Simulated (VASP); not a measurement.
# Si (P6_3/mmc) in VASP: further runs

Si is run at these levels: PBE; tasks: single point.

All numbers are computed with VASP 6.6.1; they aren't measurements. Logs are shortened: lines on timing, memory, paths and dates and some standing lists are left out, and cuts for length are marked.

### Step 1. The cell of the first run

The structure is hexagonal, space group P6_3/mmc (No. 194). The conventional cell has a = 2.342 Å, b = 2.342 Å, c = 3.979 Å, α = 90.00°, β = 90.00°, γ = 120.00°. Si (site symmetry -6m2) has 12 Si at 2.34 to 2.41 Å within 3.1 Å.

This isn't the form of Si at room conditions, which is diamond.

### Step 2. Single point, PBE

INCAR

```
PREC = Accurate ; ENCUT = 500
EDIFF = 1E-6 ; ISMEAR = 0
SIGMA = 0.1 ; LREAL = F
LASPH = T ; NELM = 120
ALGO = Normal ; ISIF = 2
LWAVE = F ; LCHARG = F
GGA = PE ; NBANDS = 11
GGA_COMPAT = F
```

KPOINTS

```
regular mesh
0
Gamma
  13 13 7
```

POSCAR

```
Si
1.0
    2.3420460261      0.0000000000      0.0000000000
   -1.1710230131      2.0282712722      0.0000000000
    0.0000000000      0.0000000000      3.9787950493
Si
2
Direct
    0.3333333333      0.6666666667      0.2500000000
    0.6666666667      0.3333333333      0.7500000000
```

Potentials or basis: VASP PAW PBE potentials, release 64 (Si).

On the command line:

```
cat potpaw_PBE.64/Si/POTCAR > POTCAR
mpirun -np 1 vasp_std > vasp.out
```

OUTCAR:

```text
PREC = Accurate
   ENCUT = 500
   EDIFF = 1E-6
   ISMEAR = 0
   LREAL = F
   LASPH = T
   NELM = 120
   ISIF = 2
   GGA = PE

 ion  position               nearest neighbor table
   1  0.333  0.667  0.250-   2 2.41   2 2.41   2 2.41   2 2.41   2 2.41   2 2.41
   2  0.667  0.333  0.750-   1 2.41   1 2.41   1 2.41   1 2.41   1 2.41   1 2.41

  LATTYP: Found a hexagonal cell.
 ALAT       =     2.3420460261
 C/A-ratio  =     1.6988543372

  Lattice vectors:

 A1 = (   2.3420460261,   0.0000000000,   0.0000000000)
 A2 = (  -1.1710230131,   2.0282712722,   0.0000000000)
 A3 = (   0.0000000000,   0.0000000000,   3.9787950493)

Analysis of symmetry for initial positions (statically):
=====================================================================
 Subroutine PRICEL returns:
 Original cell was already a primitive cell.

 Routine SETGRP: Setting up the symmetry group for a
 hexagonal supercell.

 Subroutine GETGRP returns: Found 24 space group operations
 (whereof 12 operations were pure point group operations)
 out of a pool of 24 trial point group operations.

The static configuration has the point symmetry D_3d.
 The point group associated with its full space group is D_6h.

Analysis of symmetry for dynamics (positions and initial velocities):
=====================================================================
 Subroutine PRICEL returns:
 Original cell was already a primitive cell.

 Routine SETGRP: Setting up the symmetry group for a
 hexagonal supercell.

 Subroutine GETGRP returns: Found 24 space group operations
 (whereof 12 operations were pure point group operations)
 out of a pool of 24 trial point group operations.

The dynamic configuration has the point symmetry D_3d.
 The point group associated with its full space group is D_6h.

 Subroutine INISYM returns: Found 24 space group operations
 (whereof 12 operations are pure point group operations),
 and found     1 'primitive' translations

----------------------------------------------------------------------------------------

                                     Primitive cell

  volume of cell :      18.9005

  direct lattice vectors                    reciprocal lattice vectors
     2.342046026  0.000000000  0.000000000     0.426977091  0.246515349  0.000000000
[... 92 lines left out ...]
   ISIF   =      2    stress and relaxation
   ISYM   =      2    0-nonsym 1-usesym 2-fastsym
   POTIM  = 0.5000    time-step for ionic-motion
   TEBEG  =    0.0;   TEEND  =   0.0 temperature during run
   PSTRESS=    0.0 pullay stress
   NELECT =       8.0000    total number of electrons
   NUPDOWN=      -1.0000    fix difference up-down
   EMIN   =  10.00;   EMAX   =-10.00  energy-range for DOS
   EFERMI =   0.00;   METHOD = LEGACY
   ISMEAR =     0;   SIGMA  =   0.10  broadening in eV -4-tet -1-fermi 0-gaus
   EFERMI_NEDOS =   21; number of points for ismear=-14 and -15
   IALGO  =     38    algorithm
   IMIX   =      4    mixing-type and parameters
     AMIX     =   0.40;   BMIX     =  1.00
     AMIX_MAG =   1.60;   BMIX_MAG =  1.00
  volume/ion in A,a.u.               =       9.45        63.77
  Fermi-wavevector in a.u.,A,eV,Ry     =   1.229175  2.322804 20.556660  1.510872
  Thomas-Fermi vector in A             =   2.364073
   LORBIT       =      0    0 simple, 1 ext, 2 COOP (PROOUT), +10 PAW based schemes
   GGA     = PE    functional components
   LHFCALC =     F    Hartree Fock is set to
   AEXX    =    0.0000 exact exchange contribution
   IVDW    =     0    specifies the selected vdW correction
   LEPSILON=     F    determine dielectric tensor
   LRPA    =     F    only Hartree local field effects (RPA)
 non-spin polarized calculation
 Gauss-broadening in eV      SIGMA  =   0.10
  energy-cutoff  :      500.00
  volume of cell :       18.90
 maximum number of plane-waves:       503
 NGX is ok and might be reduce to    18

 number of electron       8.0000000 magnetization

 Free energy of the ion-electron system (eV)
  ---------------------------------------------------
  ext. energy  EPLUGINS =         0.00000000
  ---------------------------------------------------
  free energy    TOTEN  =        -7.85294524 eV

  energy without entropy =       -7.84891178  energy(sigma->0) =       -7.85092851

 E-fermi :  16.6648     XC(G=0): -13.0021

 val. band max:       16.6537042998   @ k =   0.3077   0.3077   0.1429
 cond. band min:      16.6658316929   @ k =   0.3846   0.1538   0.0000
 fundamental gap:      0.0121273931
 Fermi energy:        16.6647615771

 k-point     1 :       0.0000    0.0000    0.0000
  band No.  band energies     occupation
      1      -2.1656      2.00000
      2       6.4886      2.00000
      3       7.0160      2.00000
      4      29.0626      0.00000
      5      29.2972      0.00000
      6      29.2972      0.00000
      7      29.4583      0.00000
      8      29.4583      0.00000
      9      32.6007      0.00000
     10      34.6064      0.00000
     11      35.7282      0.00000
[... 309 lines left out ...]
 k-point    24 :       0.1538    0.0000    0.1429
  band No.  band energies     occupation
      1      -1.1487      2.00000
      2       5.2098      2.00000
      3      10.1664      2.00000
      4      21.8704      0.00000
      5      25.8432      0.00000
      6      26.5203      0.00000
      7      27.1516      0.00000
      8      29.8305      0.00000
      9      31.0698      0.00000
     10      32.2202      0.00000
     11      34.7876      0.00000

 [... further k-points ...]

------------------------ aborting loop because EDIFF is reached ----------------------------------------

  FORCE on cell =-STRESS in cart. coord.  units (eV):
  Direction    XX          YY          ZZ          XY          YZ          ZX
  --------------------------------------------------------------------------------------
  -------------------------------------------------------------------------------------
  Total       11.3675157     11.3675148     10.9912298     -0.0000000      0.0000000      0.0000000
  in kB      963.6140256    963.6139465    931.7166085     -0.0000000      0.0000000      0.0000000
  external PRESSURE =     952.9815269 kB  Pullay stress =       0.0000000 kB

 VOLUME and BASIS-vectors are now :
 -----------------------------------------------------------------------------
  energy-cutoff  :      500.00
  volume of cell :       18.90
      direct lattice vectors                 reciprocal lattice vectors
     2.342046026  0.000000000  0.000000000     0.426977091  0.246515349  0.000000000
    -1.171023013  2.028271272  0.000000000     0.000000000  0.493030697  0.000000000
     0.000000000  0.000000000  3.978795049     0.000000000  0.000000000  0.251332373

 POSITION                                       TOTAL-FORCE (eV/Angst)
 -----------------------------------------------------------------------------------
     -0.00000      1.35218      0.99470        -0.000000     -0.000000      0.000000
      1.17102      0.67609      2.98410         0.000000      0.000000      0.000000
 -----------------------------------------------------------------------------------
    total drift:                                0.000000      0.000000     -0.000000

  FREE ENERGIE OF THE ION-ELECTRON SYSTEM (eV)
  ---------------------------------------------------
  free  energy   TOTEN  =        -7.8529452446 eV

  energy  without entropy=       -7.8489117806  energy(sigma->0) =       -7.85092851
```

OSZICAR:

```text
N       E                     dE             d eps       ncg     rms          rms(c)
DAV:   1     0.859586084611E+01    0.85959E+01   -0.36969E+03  1864   0.620E+02
DAV:   2    -0.757710411039E+01   -0.16173E+02   -0.15479E+02  2432   0.961E+01
DAV:   3    -0.795454737959E+01   -0.37744E+00   -0.37537E+00  2404   0.113E+01
DAV:   4    -0.795529257831E+01   -0.74520E-03   -0.74513E-03  2287   0.651E-01
DAV:   5    -0.795529396495E+01   -0.13866E-05   -0.13853E-05  2369   0.247E-02    0.860E+00
DAV:   6    -0.789172089356E+01    0.63573E-01   -0.58363E-03  2109   0.434E-01    0.485E+00
DAV:   7    -0.785330693300E+01    0.38414E-01   -0.12949E-02  2085   0.654E-01    0.266E-01
DAV:   8    -0.785295446330E+01    0.35247E-03   -0.17935E-04  2569   0.946E-02    0.643E-02
DAV:   9    -0.785294595844E+01    0.85049E-05   -0.73782E-06  2220   0.169E-02    0.442E-03
DAV:  10    -0.785294524460E+01    0.71384E-06   -0.45797E-07  1553   0.378E-03
   1 F= -.78529452E+01 E0= -.78509285E+01  d E =-.403346E-02
```

It took 8.4 s on 1 thread of AMD EPYC 7R13 (Zen 3), shared host; peak memory 0.1 GiB.

Results:

| Property | Result |
| --- | --- |
| Free energy | -7.8529 eV |
| Pressure | 95.3 GPa |
| Band gap on the k mesh | zero (bands 4 and 5 overlap by 15.49 eV) |

Caveat: the cell stands under pressure.

### Step 3. Single point, PBE

This run uses another cell than the first one, of 9.88 Å³/atom.

INCAR

```
PREC     = Accurate       # precision mode
ENCUT    = 500            # plane-wave cutoff, eV
EDIFF    = 1E-6           # SCF threshold, eV
ISMEAR   = 0              # smearing method
SIGMA    = 0.1            # smearing width, eV
LREAL    = F              # projectors in reciprocal space
LASPH    = T              # aspherical terms in the spheres
NELM     = 120            # most SCF steps
ALGO     = Normal         # electronic algorithm
ISIF     = 2              # what is computed and relaxed
LWAVE    = F              # write WAVECAR
LCHARG   = F              # write CHGCAR
GGA      = PE             # functional
NBANDS   = 11             # bands
GGA_COMPAT= F
```

KPOINTS is that of step 2.

POSCAR

```
Si
1.0
    2.3770070913      0.0000000000      0.0000000000
   -1.1885035456      2.0585484416      0.0000000000
    0.0000000000      0.0000000000      4.0381888065
Si
2
Direct
    0.3333333333      0.6666666667      0.2500000000
    0.6666666667      0.3333333333      0.7500000000
```

Potentials or basis: VASP PAW PBE potentials, release 64 (Si).

On the command line:

```
cat potpaw_PBE.64/Si/POTCAR > POTCAR
mpirun -np 1 vasp_std > vasp.out
```

It took 8.5 s on 1 thread of AMD EPYC 7R13 (Zen 3), shared host; peak memory 0.1 GiB.

It converged, with:

- Free energy: -8.3133 eV
- Pressure: 77.0 GPa
- Band gap on the k mesh: zero (bands 4 and 5 overlap by 15.32 eV)

Stress tensor (GPa, compression positive):
```
77.70  0.00  0.00
 0.00 77.70  0.00
 0.00  0.00 75.53
```

Levels at points of the mesh, in eV from the Fermi level:
| k point | band 1 | band 2 | band 3 | band 4 | band 5 | band 6 | band 7 | band 8 | band 9 |
| --- | --- | --- | --- | --- | --- | --- | --- | --- | --- |
| (0.00, 0.00, 0.00) | -18.35 | -9.85 | -9.49 | 12.20 | 12.34 | 12.34 | 12.37 | 12.37 | 15.25 |

Caveat: the cell stands under pressure.

The gap in the log of VASP goes by the Fermi energy; the results here count the filled bands.